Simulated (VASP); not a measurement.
Write the native input for VASP 6.6.1 that does the following.

```
Task                   : single point
Functional             : r2SCAN
Potentials or basis    : VASP PAW PBE potentials, release 64 (La, As_d, Lu)
Cutoff                 : 560 eV
k mesh                 : 4 × 4 × 4
Occupations            : fermi-dirac, width 0.02 eV
Spin                   : no spin polarisation
Dipole correction      : no
Further INCAR settings : ALGO = Normal; EDIFF = 1e-06; NBANDS = 41
```

The system is LaLuAs2.

```
La As Lu
1.0
     4.22326    0.00000    0.00000
     0.00000    4.22326    0.00000
     0.00000    0.00000    5.95210
La As Lu
1 2 1
Direct
  0.00000 0.00000 0.00000
  0.00000 0.00000 0.50000
  0.50000 0.50000 0.00000
  0.50000 0.50000 0.50000
```

One way to write it, as run:

POSCAR

```
LaLuAs2
1.0
    4.2232600509      0.0000000000      0.0000000000
    0.0000000000      4.2232600509      0.0000000000
    0.0000000000      0.0000000000      5.9521047204
La As Lu
1 2 1
Direct
    0.0000000000      0.0000000000      0.0000000000
    0.0000000000      0.0000000000      0.5000000000
    0.5000000000      0.5000000000      0.0000000000
    0.5000000000      0.5000000000      0.5000000000
```

INCAR.step1

```
  PREC = Accurate
  ENCUT = 560
  ISMEAR = -1
  SIGMA = 0.02
  LREAL = F
  LASPH = T
  NELM = 200
  NBANDS = 41
  GGA = PE
  ALGO = Normal
  EDIFF = 1E-5
  LWAVE = T
  LCHARG = F
  GGA_COMPAT = F
  LMAXMIX = 6
```

INCAR.step2

```
  PREC = Accurate
  ENCUT = 560
  EDIFF = 1E-6
  ISMEAR = -1
  SIGMA = 0.02
  LREAL = F
  LASPH = T
  NELM = 200
  ALGO = Normal
  ISIF = 2
  LWAVE = F
  LCHARG = T
  METAGGA = R2SCAN
  LMIXTAU = T
  LELF = T
  LVHAR = T
  NBANDS = 41
  ISTART = 1
  GGA_COMPAT = F
  LMAXMIX = 6
```

KPOINTS

```
regular mesh
0
Gamma
  4 4 4
```

Potentials or basis: VASP PAW PBE potentials, release 64 (La, As_d, Lu).

Launch:

```bash
$ cat potpaw_PBE.64/La/POTCAR potpaw_PBE.64/As_d/POTCAR potpaw_PBE.64/Lu/POTCAR > POTCAR
$ cp INCAR.step1 INCAR
$ mpirun -np 1 vasp_std > vasp.out
$ cp INCAR.step2 INCAR
$ mpirun -np 1 vasp_std > vasp.out
```

It gave:

- Pressure: 0.0 GPa
- Band gap on the k mesh: zero (bands 33 and 34 overlap by 0.17 eV)

Caveat: the k points lie up to 0.37 Å⁻¹ apart; semilocal functionals underestimate gaps, and a narrow one can read as zero; the PAW data sets were made with another functional, which shifts forces and pressure a little; spin-orbit coupling is left out, which moves the levels of the heavy elements.

Wall time 6.1 min on 1 thread of Intel(R) Xeon(R) Platinum 8259CL CPU @ 2.50GHz (Skylake/Cascade Lake) (shared host), peak memory 0.33 GiB.
